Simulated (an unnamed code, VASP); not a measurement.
Two plane-wave programs on Cl

```
CELL_PARAMETERS angstrom
3.29222 -2.03432 0.00000
3.29222 2.03432 0.00000
0.00000 0.00000 8.09877
ATOMIC_POSITIONS crystal
Cl 0.87565 0.12435 0.10880
Cl 0.62435 0.37565 0.60880
Cl 0.12435 0.87565 0.89120
Cl 0.37565 0.62435 0.39120
```

Alike in both runs: task single point; functional PBE; dispersion D3(BJ); k mesh 8 × 8 × 4; occupations gaussian, width 0.02 eV; no spin polarisation.

|  | VASP | unnamed code |
| --- | --- | --- |
| version | VASP 6.6.1 | unnamed code |
| potentials or method | VASP PAW PBE potentials, release 64 (Cl) | scalar-relativistic, plane waves, PAW |
| plane-wave cutoff (eV) | 520 | 420 |
| valence electrons in the cell | 28 | 28 |

|  | VASP | unnamed code | unnamed code less VASP |
| --- | --- | --- | --- |
| gap on the k mesh at the Fermi level (eV) | 2.24 | 2.19 | -0.045 |
| least direct gap on the mesh (eV) | 2.24 | 2.19 | -0.045 |

How long it took:

- unnamed code: 13 s of wall time on 1 thread of an Arm Neoverse V1, started by `dft run input.yaml --threads 1 --pin off --max-ram 2560MiB --backend cpu --events-out ev --progress --plain --runs-dir out`.

Each run was timed once on a host shared with other jobs, which can slow it. A run may also have computed things that aren't shown. The unnamed code was a development build.
